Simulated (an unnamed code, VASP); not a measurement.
**Two plane-wave programs on B**

```xyz
3
Lattice="2.7963 0.0000 0.0000 -1.3982 2.4217 0.0000 0.0000 0.0000 2.7615" Properties=species:S:1:pos:R:3 pbc="T T T"
B    -1.3982    2.4217    0.0000
B     0.0000    1.6145    1.3808
B     1.3982    0.8072    1.3808
```

Alike in both runs: task single point; functional revPBE; k mesh 14 × 14 × 12; occupations fermi-dirac, width 0.1 eV; no spin polarisation.

```csv
,VASP,unnamed code
version,VASP 6.6.1,unnamed code
potentials or method,"VASP PAW PBE potentials, release 64 (B)","plane waves (420 eV) with PAW, scalar-relativistic"
plane-wave cutoff (eV),500,420
valence electrons in the cell,9,9
```

```csv
,VASP,unnamed code,unnamed code less VASP
pressure (GPa),21.5,21.5,+0.03
"traceless stress, the component that is largest in VASP (GPa)",-8.66,-8.55,+0.115
```

VASP's potentials were made for PBE, not for revPBE.

Run times:

- unnamed code: 0.79 s of wall time on 2 threads of an Arm Neoverse V2, started by `dft run input.yaml --threads 2 --pin off --max-ram 5120MiB --backend cpu --events-out ev --progress --plain --runs-dir out`.

Each time is that of a single run on a host shared with other jobs, which can slow it. A run may also have computed things that aren't shown. The unnamed code was a development build. These times show the scale of the cost.
